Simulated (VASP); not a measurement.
# Mg3Sn2 (Pn-3m) in VASP: single point with PBE

Aim: the single point of Mg3Sn2 with PBE.

All numbers are computed with VASP 6.6.1; they aren't measurements. Logs are shortened: lines on timing, memory, paths and dates and some standing lists are left out, and cuts for length are marked.

### 1 The cell of the first run

Symmetry: Pn-3m, No. 224, cubic system. Conventional cell: a = 6.241 Å, b = 6.241 Å, c = 6.241 Å, α = 90.00°, β = 90.00°, γ = 90.00°. Within 3.6 Å of Mg (site symmetry -42m) lie 4 Sn at 2.70 Å and 4 Mg at 3.12 Å. Within 3.6 Å of Sn (site symmetry -3m) lie 6 Mg at 2.70 Å.

### 2 Single point, PBE

File INCAR:

```
PREC = Accurate ; ENCUT = 600
EDIFF = 1E-6 ; ISMEAR = -1
SIGMA = 0.0308 ; LREAL = F
LASPH = T ; NELM = 120
ALGO = Normal ; ISIF = 2
LWAVE = F ; LCHARG = F
GGA = PE ; NBANDS = 45
GGA_COMPAT = F
```

File KPOINTS:

```
Automatic mesh
0
Gamma
  6 6 6
```

File POSCAR:

```
Mg3Sn2
1.0
    6.2408780000      0.0000000000      0.0000000000
    0.0000000000      6.2408780000      0.0000000000
    0.0000000000      0.0000000000      6.2408780000
Mg Sn
6 4
Direct
    0.0000000000      0.5000000000      0.5000000000
    0.0000000000      0.5000000000      0.0000000000
    0.5000000000      0.0000000000      0.5000000000
    0.0000000000      0.0000000000      0.5000000000
    0.5000000000      0.0000000000      0.0000000000
    0.5000000000      0.5000000000      0.0000000000
    0.2500000000      0.2500000000      0.2500000000
    0.2500000000      0.7500000000      0.7500000000
    0.7500000000      0.7500000000      0.2500000000
    0.7500000000      0.2500000000      0.7500000000
```

Potentials or basis: VASP PAW PBE potentials, release 64 (Mg, Sn_d).

The run is started by

```bash
$ cat potpaw_PBE.64/Mg/POTCAR potpaw_PBE.64/Sn_d/POTCAR > POTCAR
$ mpirun -np 1 vasp_std > vasp.out
```

OUTCAR:

```text
PREC = Accurate
   ENCUT = 600
   EDIFF = 1E-6
   ISMEAR = -1
   LREAL = F
   LASPH = T
   NELM = 120
   ISIF = 2
   GGA = PE

 ion  position               nearest neighbor table
   1  0.000  0.500  0.500-   7 2.70   8 2.70   9 2.70  10 2.70   2 3.12   4 3.12   2 3.12   4 3.12

   2  0.000  0.500  0.000-   7 2.70   8 2.70   9 2.70  10 2.70   1 3.12   6 3.12   1 3.12   6 3.12

   3  0.500  0.000  0.500-   7 2.70   8 2.70   9 2.70  10 2.70   4 3.12   5 3.12   5 3.12   4 3.12

   4  0.000  0.000  0.500-   7 2.70   8 2.70   9 2.70  10 2.70   1 3.12   3 3.12   1 3.12   3 3.12

   5  0.500  0.000  0.000-   7 2.70   8 2.70   9 2.70  10 2.70   3 3.12   6 3.12   3 3.12   6 3.12

   6  0.500  0.500  0.000-   7 2.70   8 2.70   9 2.70  10 2.70   2 3.12   5 3.12   5 3.12   2 3.12

   7  0.250  0.250  0.250-   1 2.70   2 2.70   3 2.70   4 2.70   5 2.70   6 2.70
   8  0.250  0.750  0.750-   1 2.70   2 2.70   3 2.70   4 2.70   5 2.70   6 2.70
   9  0.750  0.750  0.250-   1 2.70   2 2.70   3 2.70   4 2.70   5 2.70   6 2.70
  10  0.750  0.250  0.750-   1 2.70   2 2.70   3 2.70   4 2.70   5 2.70   6 2.70

  LATTYP: Found a simple cubic cell.
 ALAT       =     6.2408780000

  Lattice vectors:

 A1 = (   6.2408780000,   0.0000000000,   0.0000000000)
 A2 = (   0.0000000000,   6.2408780000,   0.0000000000)
 A3 = (   0.0000000000,   0.0000000000,   6.2408780000)

Analysis of symmetry for initial positions (statically):
=====================================================================
 Subroutine PRICEL returns:
 Original cell was already a primitive cell.

 Routine SETGRP: Setting up the symmetry group for a
 simple cubic supercell.

 Subroutine GETGRP returns: Found 48 space group operations
 (whereof 24 operations were pure point group operations)
 out of a pool of 48 trial point group operations.

The static configuration has the point symmetry T_d .
 The point group associated with its full space group is O_h .

Analysis of symmetry for dynamics (positions and initial velocities):
=====================================================================
 Subroutine PRICEL returns:
 Original cell was already a primitive cell.

 Routine SETGRP: Setting up the symmetry group for a
 simple cubic supercell.

 Subroutine GETGRP returns: Found 48 space group operations
 (whereof 24 operations were pure point group operations)
 out of a pool of 48 trial point group operations.

The dynamic configuration has the point symmetry T_d .
 The point group associated with its full space group is O_h .

 Subroutine INISYM returns: Found 48 space group operations
 (whereof 24 operations are pure point group operations),
 and found     1 'primitive' translations

----------------------------------------------------------------------------------------

                                     Primitive cell

  volume of cell :     243.0732

  direct lattice vectors                    reciprocal lattice vectors
     6.240878000  0.000000000  0.000000000     0.160233865  0.000000000  0.000000000
     0.000000000  6.240878000  0.000000000     0.000000000  0.160233865  0.000000000
     0.000000000  0.000000000  6.240878000     0.000000000  0.000000000  0.160233865

  length of vectors
     6.240878000  6.240878000  6.240878000     0.160233865  0.160233865  0.160233865

  position of ions in fractional coordinates (direct lattice)
     0.000000000  0.500000000  0.500000000
     0.000000000  0.500000000  0.000000000
     0.500000000  0.000000000  0.500000000
     0.000000000  0.000000000  0.500000000
     0.500000000  0.000000000  0.000000000
     0.500000000  0.500000000  0.000000000
     0.250000000  0.250000000  0.250000000
     0.250000000  0.750000000  0.750000000
     0.750000000  0.750000000  0.250000000
     0.750000000  0.250000000  0.750000000

  ion indices of the primitive-cell ions
   primitive index   ion index
                 1           1
                 2           2
                 3           3
                 4           4
                 5           5
                 6           6
                 7           7
                 8           8
                 9           9
                10          10

----------------------------------------------------------------------------------------

 KPOINTS: Automatic mesh

Automatic generation of k-mesh.
 Grid dimensions read from file:
 generate k-points for:    6    6    6

 Generating k-lattice:

  Cartesian coordinates                     Fractional coordinates (reciprocal lattice)
     0.026705644  0.000000000  0.000000000     0.166666667  0.000000000  0.000000000
     0.000000000  0.026705644  0.000000000     0.000000000  0.166666667  0.000000000
     0.000000000  0.000000000  0.026705644     0.000000000  0.000000000  0.166666667

  Length of vectors
     0.026705644  0.026705644  0.026705644

  Shift w.r.t. Gamma in fractional coordinates (k-lattice)
     0.000000000  0.000000000  0.000000000

 Subroutine IBZKPT returns following result:
 ===========================================

 Found     20 irreducible k-points:

 Following reciprocal coordinates:
            Coordinates               Weight
  0.000000  0.000000  0.000000      1.000000
  0.166667  0.000000  0.000000      6.000000
  0.333333  0.000000  0.000000      6.000000
  0.500000  0.000000  0.000000      3.000000
  0.166667  0.166667  0.000000     12.000000
  0.333333  0.166667  0.000000     24.000000
[... 12 lines left out ...]
  0.500000  0.500000  0.333333      6.000000
  0.500000  0.500000  0.500000      1.000000
   k-points           NKPTS =     20   k-points in BZ     NKDIM =     20   number of bands    NBANDS=     45
   number of dos      NEDOS =    301   number of ions     NIONS =     10
   total plane-waves  NPLWV = 125000
   dimension x,y,z NGX =    50 NGY =   50 NGZ =   50
   dimension x,y,z NGXF=   100 NGYF=  100 NGZF=  100
   ions per type =               6   4
   NGX,Y,Z   is equivalent  to a cutoff of  13.32, 13.32, 13.32 a.u.
   NGXF,Y,Z  is equivalent  to a cutoff of  26.64, 26.64, 26.64 a.u.
 SYSTEM =  unknown system
   PREC   = accura    normal or accurate (medium, high low for compatibility)
   ISTART =      0    job   : 0-new  1-cont  2-samecut
   ICHARG =      2    charge: 1-file 2-atom 10-const
   ISPIN  =      1    spin polarized calculation?
   LNONCOLLINEAR =      F non collinear calculations
   LSORBIT =      F    spin-orbit coupling
   LASPH  =      T    aspherical Exc in radial PAW
   ENCUT  =  600.0 eV  44.10 Ry    6.64 a.u.  12.46 12.46 12.46*2*pi/ulx,y,z
   NELM   =    120;   NELMIN=  2; NELMDL= -5     # of ELM steps
   EDIFF  = 0.1E-05   stopping-criterion for ELM
   LREAL  =      F    real-space projection
   EDIFFG = 0.1E-04   stopping-criterion for IOM
   NSW    =      0    number of steps for IOM
   IBRION =     -1    ionic relax: 0-MD 1-quasi-New 2-CG
   NFREE  =      0    steps in history (QN), initial steepest desc. (CG)
   ISIF   =      2    stress and relaxation
   ISYM   =      2    0-nonsym 1-usesym 2-fastsym
   POTIM  = 0.5000    time-step for ionic-motion
   TEBEG  =    0.0;   TEEND  =   0.0 temperature during run
   PSTRESS=    0.0 pullay stress
   NELECT =      68.0000    total number of electrons
   NUPDOWN=      -1.0000    fix difference up-down
   EMIN   =  10.00;   EMAX   =-10.00  energy-range for DOS
   EFERMI =   0.00;   METHOD = LEGACY
   ISMEAR =    -1;   SIGMA  =   0.03  broadening in eV -4-tet -1-fermi 0-gaus
   EFERMI_NEDOS =   21; number of points for ismear=-14 and -15
   IALGO  =     38    algorithm
   IMIX   =      4    mixing-type and parameters
     AMIX     =   0.40;   BMIX     =  1.00
     AMIX_MAG =   1.60;   BMIX_MAG =  1.00
  volume/ion in A,a.u.               =      24.31       164.03
  Fermi-wavevector in a.u.,A,eV,Ry     =   1.070694  2.023319 15.597529  1.146386
  Thomas-Fermi vector in A             =   2.206412
   LORBIT       =      0    0 simple, 1 ext, 2 COOP (PROOUT), +10 PAW based schemes
   GGA     = PE    functional components
   LHFCALC =     F    Hartree Fock is set to
   AEXX    =    0.0000 exact exchange contribution
   IVDW    =     0    specifies the selected vdW correction
   LEPSILON=     F    determine dielectric tensor
   LRPA    =     F    only Hartree local field effects (RPA)
 non-spin polarized calculation
  energy-cutoff  :      600.00
  volume of cell :      243.07
 maximum number of plane-waves:      8217
 NGX is ok and might be reduce to    50

 number of electron      68.0000003 magnetization

 Free energy of the ion-electron system (eV)
  ---------------------------------------------------
  ext. energy  EPLUGINS =         0.00000000
  ---------------------------------------------------
  free energy    TOTEN  =       -22.16986901 eV

  energy without entropy =      -22.15796896  energy(sigma->0) =      -22.16391899

 E-fermi :   4.5559     XC(G=0):  -9.0947

 val. band max:        4.5500074570   @ k =   0.5000   0.1667   0.1667
 cond. band min:       4.5875379434   @ k =   0.3333   0.1667   0.0000
 fundamental gap:      0.0375304864
 Fermi energy:         4.5558712894

 k-point     1 :       0.0000    0.0000    0.0000
  band No.  band energies     occupation
      1     -16.3829      2.00000
      2     -16.3829      2.00000
      3     -16.3781      2.00000
      4     -16.3759      2.00000
      5     -16.3759      2.00000
      6     -16.3759      2.00000
[... 37 lines left out ...]
     44       8.7249      0.00000
     45       8.7262      0.00000

 k-point     2 :       0.1667    0.0000    0.0000
  band No.  band energies     occupation
      1     -16.3822      2.00000
      2     -16.3816      2.00000
      3     -16.3770      2.00000
      4     -16.3763      2.00000
      5     -16.3751      2.00000
      6     -16.3751      2.00000
[... 856 lines left out ...]
 k-point    20 :       0.5000    0.5000    0.5000
  band No.  band energies     occupation
      1     -16.3764      2.00000
      2     -16.3764      2.00000
      3     -16.3764      2.00000
      4     -16.3747      2.00000
      5     -16.3747      2.00000
      6     -16.3671      2.00000
[... 37 lines left out ...]
     44       8.5020      0.00000
     45       9.0735      0.00000

------------------------ aborting loop because EDIFF is reached ----------------------------------------

  FORCE on cell =-STRESS in cart. coord.  units (eV):
  Direction    XX          YY          ZZ          XY          YZ          ZX
  --------------------------------------------------------------------------------------
  -------------------------------------------------------------------------------------
  Total       17.9936221     17.9936221     17.9936221      0.0000000     -0.0000000      0.0000000
  in kB      118.6020239    118.6020239    118.6020239      0.0000000     -0.0000000      0.0000000
  external PRESSURE =     118.6020239 kB  Pullay stress =       0.0000000 kB

 VOLUME and BASIS-vectors are now :
 -----------------------------------------------------------------------------
  energy-cutoff  :      600.00
  volume of cell :      243.07
      direct lattice vectors                 reciprocal lattice vectors
     6.240878000  0.000000000  0.000000000     0.160233865  0.000000000  0.000000000
     0.000000000  6.240878000  0.000000000     0.000000000  0.160233865  0.000000000
     0.000000000  0.000000000  6.240878000     0.000000000  0.000000000  0.160233865

 POSITION                                       TOTAL-FORCE (eV/Angst)
 -----------------------------------------------------------------------------------
      0.00000      3.12044      3.12044        -0.000000      0.000000      0.000000
      0.00000      3.12044      0.00000        -0.000000      0.000000      0.000000
      3.12044      0.00000      3.12044        -0.000000      0.000000      0.000000
      0.00000      0.00000      3.12044        -0.000000      0.000000      0.000000
      3.12044      0.00000      0.00000        -0.000000      0.000000      0.000000
      3.12044      3.12044      0.00000        -0.000000      0.000000      0.000000
      1.56022      1.56022      1.56022         0.000000     -0.000000      0.000000
      1.56022      4.68066      4.68066        -0.000000     -0.000000     -0.000000
      4.68066      4.68066      1.56022         0.000000      0.000000     -0.000000
      4.68066      1.56022      4.68066         0.000000      0.000000     -0.000000
 -----------------------------------------------------------------------------------
    total drift:                                0.000000      0.000000     -0.000000

  FREE ENERGIE OF THE ION-ELECTRON SYSTEM (eV)
  ---------------------------------------------------
  free  energy   TOTEN  =       -22.1698690116 eV

  energy  without entropy=      -22.1579689630  energy(sigma->0) =      -22.16391899
```

Wall time 4.5 min (1 thread of Intel Xeon (Emerald Rapids), shared host); peak memory 0.47 GiB.

Results:

- Free energy: -22.1699 eV
- Pressure: 11.9 GPa
- Band gap on the k mesh: zero (bands 34 and 35 overlap by 1.19 eV)

Caveat: the cell stands under pressure; spin-orbit coupling is left out, which moves the levels of the heavy elements.

The gap in the log of VASP goes by the Fermi energy; the results here count the filled bands.